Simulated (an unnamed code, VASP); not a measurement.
## Two plane-wave programs on Al

Contents of INCAR:

```
ALGO = Normal
EDIFF = 1E-6
ENCUT = 520
GGA = PS
ISIF = 2
ISMEAR = 0
LASPH = T
LCHARG = T
LELF = T
LREAL = F
LVHAR = T
LWAVE = F
NBANDS = 10
NELM = 80
PREC = Accurate
SIGMA = 0.15
```

The input KPOINTS:

```
k-points
0
Gamma
  24 24 14
```

The input POSCAR:

```
Al
1.0
    2.7075666717      0.0000000000      0.0000000000
   -1.3537833358      2.3448215201      0.0000000000
    0.0000000000      0.0000000000      4.6373162797
Al
2
Direct
    0.6666666667      0.3333333333      0.7500000000
    0.3333333333      0.6666666667      0.2500000000
```

Input for the unnamed code:

```yaml
crystal:
  lattice:
    - [2.7075666717, 0.0, 0.0]
    - [-1.3537833358, 2.3448215201, 0.0]
    - [0.0, 0.0, 4.6373162797]
  atoms:
    - { symbol: Al, position: [0.6666666667, 0.3333333333, 0.75] }
    - { symbol: Al, position: [0.3333333333, 0.6666666667, 0.25] }
basis:
  ecutwfc: 420
kpoints:
  mp_grid: { grid: [24, 24, 14] }
hamiltonian:
  xc: pbesol
scf:
  occupations: { method: gaussian, width: 0.15 }
output:
  forces: true
  stress: true
  eigenvalues: true
```

Change from the starting cell: strain -0.050 along x and y, +0.000 along z, atoms carried along.

Alike in both runs: task single point; functional PBEsol; k mesh 24 × 24 × 14; occupations gaussian, width 0.15 eV; no spin polarisation.

|  | VASP | unnamed code |
| --- | --- | --- |
| version | VASP 6.6.1 | unnamed code |
| potentials or method | VASP PAW PBE potentials, release 64 (Al) | scalar-relativistic, plane waves, PAW |
| plane-wave cutoff (eV) | 520 | 420 |
| valence electrons in the cell | 6 | 6 |

VASP gave:

- gap on the k mesh at the Fermi level (eV): none
- pressure (GPa): 10.6
- traceless stress, the component that is largest in VASP (GPa): -3.20

Problem. What did the unnamed code give for the same quantities?

Solution. gap on the k mesh at the Fermi level (eV): none; pressure (GPa): 10.5; traceless stress, the component that is largest in VASP (GPa): -3.17.

VASP's potentials were made for PBE, not for PBEsol. A gap of «none» marks a metal or a gap that the smearing closes. With one functional, cell and mesh, what is left measures potentials, basis and numerics.

Cost of the runs:

- unnamed code: 5.8 s of wall time on 2 threads of an AMD EPYC (Zen 3), started by `dft run input.yaml --threads 2 --pin off --max-ram 5120MiB --backend cpu --events-out ev --progress --plain --runs-dir out`.

Each run was timed once on a shared host, so it is rough. A time includes anything else that the run computed. The unnamed code was a development build.
